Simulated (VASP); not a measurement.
Zn3O: single point with PBE

The system is Zn3O.

```xyz
4
Lattice="3.9073 0.0000 0.0000 0.0000 3.9073 0.0000 0.0000 0.0000 4.1025" Properties=species:S:1:pos:R:3 pbc="T T T"
Zn    1.9537    0.0000    2.0712
Zn    0.0000    1.9537    2.0712
Zn    1.9537    1.9537    0.1884
O     0.0000    0.0000    2.7569
```

The cell was generated, and may not be a known phase.

* Program: VASP 6.6.1
* Task: single point
* Functional: PBE
* Potentials or basis: VASP PAW PBE potentials, release 64 (Zn, O)
* Cutoff: 600 eV
* k mesh: 5 × 5 × 5
* Occupations: gaussian, width 0.2 eV
* Spin: no spin polarisation
* Dipole correction: no
* Further INCAR settings: ALGO = Normal; EDIFF = 1e-06; NBANDS = 29

```json
{"Pressure": "0.0 GPa", "Largest force": "0.011 eV/Å", "Band gap on the k mesh": "zero (bands 21 and 22 overlap by 1.66 eV)"}
```

Forces in eV/Å, atoms in the order of the input:
```
Zn   0.000  0.000  0.009
Zn   0.000  0.000  0.009
Zn   0.000  0.000 -0.011
O    0.000  0.000 -0.008
```

Stress tensor (GPa, compression positive):
```
 0.14  0.00  0.00
 0.00  0.14  0.00
 0.00  0.00 -0.30
```

Levels at points of the mesh, in eV from the Fermi level:
| k point | band 18 | band 19 | band 20 | band 21 | band 22 | band 23 | band 24 | band 25 |
| --- | --- | --- | --- | --- | --- | --- | --- | --- |
| (0.00, 0.00, 0.00) | -4.45 | -4.45 | -2.92 | 1.19 | 2.31 | 3.10 | 3.10 | 3.76 |

Wall time 30 s on 1 thread of Intel Xeon 8481C, on a shared host, peak memory 0.19 GiB.
